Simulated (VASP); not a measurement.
## Ti: single point with PBEsol

Crystal: Ti.

```
Ti
1.0
    -3.28200    0.00000    0.00000
     0.00000   -3.28200    0.00000
     0.00000    0.00000    9.84600
Ti
6
Cartesian
  -1.6410 -1.6410 1.6410
  0.0000 0.0000 0.0000
  -1.6410 -1.6410 4.9230
  0.0000 0.0000 3.2820
  -1.6410 -1.6410 8.2050
  0.0000 0.0000 6.5640
```

This isn't the form of Ti at room conditions, which is hcp.

```
Program             : VASP 6.6.1
Task                : single point
Functional          : PBEsol
Potentials or basis : VASP PAW PBE potentials, release 64 (Ti_sv)
Cutoff              : 520 eV
k mesh              : 14 × 14 × 5
Occupations         : gaussian, width 0.15 eV
Spin                : no spin polarisation
```

```yaml
Pressure: -6.8 GPa
Band_gap_on_the_k_mesh: zero (bands 36 and 37 overlap by 1.41 eV)
```

Levels at points of the mesh, in eV from the Fermi level:
```tsv
k point	band 33	band 34	band 35	band 36	band 37	band 38
(0.00, 0.00, 0.00)	-1.05	0.95	0.95	0.95	0.95	0.97
(0.50, 0.00, 0.00)	-0.12	-0.12	0.06	0.06	0.36	0.36
(0.50, 0.50, 0.00)	-0.66	-0.66	-0.39	-0.39	-0.17	-0.17
```

Wall time 34 min on 1 thread of Intel(R) Xeon(R) Platinum 8559C (Emerald Rapids) (shared host), peak memory 0.45 GiB.

Caveat: the cell stands under tension; the PAW data sets were made with another functional, which shifts forces and pressure a little.
